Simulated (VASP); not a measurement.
Write the native input for VASP 6.6.1 that does the following.

* Task: single point
* Functional: PBE
* Dispersion: D3(BJ)
* Potentials or basis: VASP PAW PBE potentials, release 64 (Mg, O)
* Cutoff: 520 eV
* k mesh: 9 × 9 × 1
* Occupations: gaussian, width 0.05 eV
* Spin: collinear spin
* Starting moments: [0.0, 0.0, 2.0] μB
* Dipole correction: yes
* Further INCAR settings: ALGO = Normal; EDIFF = 1e-06; NBANDS = 18; NELMDL = -8

The structure of MgO2 lies in POSCAR:

```
MgO2
1.0
    3.2945171172      0.0000000000      0.0000000000
   -1.6472585586      2.8531355167      0.0000000000
    0.0000000000      0.0000000000     15.5000000000
Mg O
1 2
Direct
    0.3333333333      0.6666666667      0.2580645161
    0.6666666667      0.3333333333      0.2580645161
    0.8333333333      1.0000000000      0.3642661101
```

The input as run:

INCAR

```
SYSTEM = MgO2
ALGO     = Normal         ! electronic algorithm
DIPOL    = 0.5 0.5 0.293
EDIFF    = 1E-6           ! SCF threshold, eV
ENCUT    = 520            ! plane-wave cutoff, eV
GGA      = PE             ! functional
GGA_COMPAT= .FALSE.      
IDIPOL   = 3            
ISIF     = 2              ! what is computed and relaxed
ISMEAR   = 0              ! smearing method
ISPIN    = 2              ! spin polarisation
IVDW     = 12             ! dispersion correction
LASPH    = .TRUE.         ! aspherical terms in the spheres
LCHARG   = .FALSE.        ! write CHGCAR
LDIPOL   = .TRUE.       
LORBIT   = 11             ! projections on sites
LREAL    = .FALSE.        ! projectors in reciprocal space
LWAVE    = .FALSE.        ! write WAVECAR
MAGMOM   = 0 0 2          ! initial moments
NBANDS   = 18             ! bands
NELM     = 200            ! most SCF steps
NELMDL   = -8           
PREC     = Accurate       ! precision mode
SIGMA    = 0.05           ! smearing width, eV
```

KPOINTS

```
k-points
0
G
  9 9 1
  0 0 0
```

Potentials or basis: VASP PAW PBE potentials, release 64 (Mg, O).

Command:

```bash
$ cat potpaw_PBE.64/Mg/POTCAR potpaw_PBE.64/O/POTCAR > POTCAR
$ mpirun -np 1 vasp_std > vasp.out
```

It gave:

```
Largest force                                         : 1.879 eV/Å
Band gap on the k mesh                                : 0.34 eV, indirect (least direct gap 0.37 eV)
Net moment                                            : 2.00 μB per cell
Site moments                                          : Mg +0.00; O +0.33, +1.30 μB
Valence electrons inside the program's atomic spheres : Mg 0.44; O 5.03, 4.66
Dispersion energy per atom                            : -0.085 eV
```

Run time: 15 min on 1 thread of Intel Xeon 8259CL (shared host), peak memory 0.47 GiB.
